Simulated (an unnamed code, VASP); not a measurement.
**Hf2CO2: VASP beside the unnamed code**

File INCAR:

```
ALGO = Normal
DIPOL = 0.5 0.5 0.617
EDIFF = 1E-6
ENCUT = 520
GGA = PS
GGA_COMPAT = F
IDIPOL = 3
ISIF = 2
ISMEAR = 0
IVDW = 12
LASPH = T
LCHARG = T
LDIPOL = T
LELF = T
LREAL = F
LVACPOTAV = T
LVHAR = T
LWAVE = F
NBANDS = 26
NELM = 120
NELMDL = -8
PREC = Accurate
SIGMA = 0.04
```

Contents of KPOINTS:

```
k-points
0
Gamma
  12 12 1
```

POSCAR

```
Hf2CO2
1.0
    3.2029787243      0.0000000000      0.0000000000
   -1.6014893621      2.7738609430      0.0000000000
    0.0000000000      0.0000000000     25.9800000000
O Hf C
2 2 1
Direct
    0.0000000000      0.0000000000      0.5278480973
    0.3333333333      0.6666666667      0.7058963711
    0.3333333333      0.6666666667      0.5640500984
    0.0000000000      0.0000000000      0.6694038143
    0.6666666667      0.3333333333      0.6167217715
```

Input for the unnamed code:

```yaml
crystal:
  lattice:
    - [3.2029787243, 0.0, 0.0]
    - [-1.6014893621, 2.773860943, 0.0]
    - [0.0, 0.0, 25.98]
  atoms:
    - { symbol: O, position: [0.0, 0.0, 0.5278480973] }
    - { symbol: Hf, position: [0.3333333333, 0.6666666667, 0.5640500984] }
    - { symbol: C, position: [0.6666666667, 0.3333333333, 0.6167217715] }
    - { symbol: Hf, position: [0.0, 0.0, 0.6694038143] }
    - { symbol: O, position: [0.3333333333, 0.6666666667, 0.7058963711] }
basis:
  ecutwfc: 420
kpoints:
  mp_grid: { grid: [12, 12, 1] }
hamiltonian:
  xc: pbesol
  dispersion: d3bj
  pseudopotentials: { kind: paw, paw: { folder: soft_1 } }
scf:
  occupations: { method: gaussian, width: 0.04 }
  n_extra_bands: 7
  max_iter: 160
output:
  forces: true
  eigenvalues: true
efield:
  axis: 3
  dipole_correction: true
```

Alike in both runs: task single point; functional PBEsol; dispersion D3(BJ); k mesh 12 × 12 × 1; occupations gaussian, width 0.04 eV; no spin polarisation.

|  | VASP | unnamed code |
| --- | --- | --- |
| version | VASP 6.6.1 | unnamed code |
| potentials or method | VASP PAW PBE potentials, release 64 (O, Hf_pv, C), cutoff 520 eV | scalar-relativistic, plane waves, PAW |
| valence electrons in the cell | 36 | 68 |

The unnamed code gave:

| Property | Result |
| --- | --- |
| gap on the k mesh at the Fermi level (eV) | 0.83 |
| least direct gap on the mesh (eV) | 1.96 |
| rms of the force components (eV/Å) | 0.035 |

Task: Which values does VASP return?

Result: gap on the k mesh at the Fermi level (eV): 0.87; least direct gap on the mesh (eV): 1.98; rms of the force components (eV/Å): 0.066.

VASP's potentials were made for PBE, not for PBEsol, and the unnamed code warns of the same on its side. VASP's potentials hold 36 valence electrons a cell and the unnamed code's 68, so a difference there can come from the potentials and not from the codes.

Neither program's run includes spin-orbit coupling.

Cost of the runs:

- unnamed code: 14 s of wall time on 2 threads of an AMD EPYC 7R43 (Zen 3), started by `dft run input.yaml --threads 2 --pin off --max-ram 5120MiB --backend cpu --events-out ev --progress --plain --runs-dir out`.

Each time is that of a single run on a host shared with other jobs, which can slow it. A time includes anything else that the run computed. The unnamed code was a development build. These times show the scale of the cost.
